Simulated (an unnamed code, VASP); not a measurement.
**Two plane-wave programs on Bi2TeO3**

```xyz
6
Lattice="3.5668 0.0000 0.0000 -1.7834 3.0889 0.0000 0.0000 0.0000 13.2580" Properties=species:S:1:pos:R:3 pbc="T T T"
Bi    0.0000    2.0593    8.2671
Bi    1.7834    1.0296    4.9909
Te    0.0000    0.0000    0.0000
O     0.0000    0.0000    6.6290
O     0.0000    2.0593    4.0305
O     1.7834    1.0296    9.2275
```

Change from the starting cell: species swapped into the In3SbTe2 type (P-3m1, No. 164).

Alike in both runs: functional PBE; k mesh 12 × 12 × 4; occupations gaussian, width 0.1 eV; no spin polarisation.

The unnamed code relaxed the structure, and its values are those at the end. VASP's run is a single point on that final structure, the one shown.

|  | VASP | unnamed code |
| --- | --- | --- |
| version | VASP 6.6.1 | unnamed code |
| potentials or method | VASP PAW PBE potentials, release 64 (Bi_d, Te, O) | scalar-relativistic, plane waves, PAW |
| plane-wave cutoff (eV) | 520 | 420 |
| valence electrons in the cell | 54 | 64 |

The unnamed code gave:

| Quantity | Value |
| --- | --- |
| gap on the k mesh at the Fermi level (eV) | none |
| pressure (GPa) | 0.0 |
| rms of the force components (eV/Å) | 0.000 |

**Question.** Which values does VASP return?

**Answer.** gap on the k mesh at the Fermi level (eV): none; pressure (GPa): 0.0; rms of the force components (eV/Å): 0.010.

A gap of «none» marks a metal or a gap that the smearing closes. The functional is the same, so the differences come from potentials, cutoffs and numerics. VASP's potentials hold 54 valence electrons a cell and the unnamed code's 64, so a difference there can come from the potentials and not from the codes.

Neither program's run includes spin-orbit coupling.

How long it took:

|  | unnamed code | VASP |
| --- | --- | --- |
| wall time | 5.6 min | not given |
| run on | 1 thread | 1 core |
| processor | Arm Neoverse V2 | virtual AMD Turin |
| launch command | `dft run input.yaml --threads 1 --pin off --max-ram 2560MiB --backend cpu --events-out ev --progress --plain --runs-dir out` | `mpirun -np 1 vasp_std > vasp.out` |

Each run was timed once on a host shared with other jobs, which can slow it. The unnamed code's time covers its whole relaxation, of 16 steps. The unnamed code was a development build.
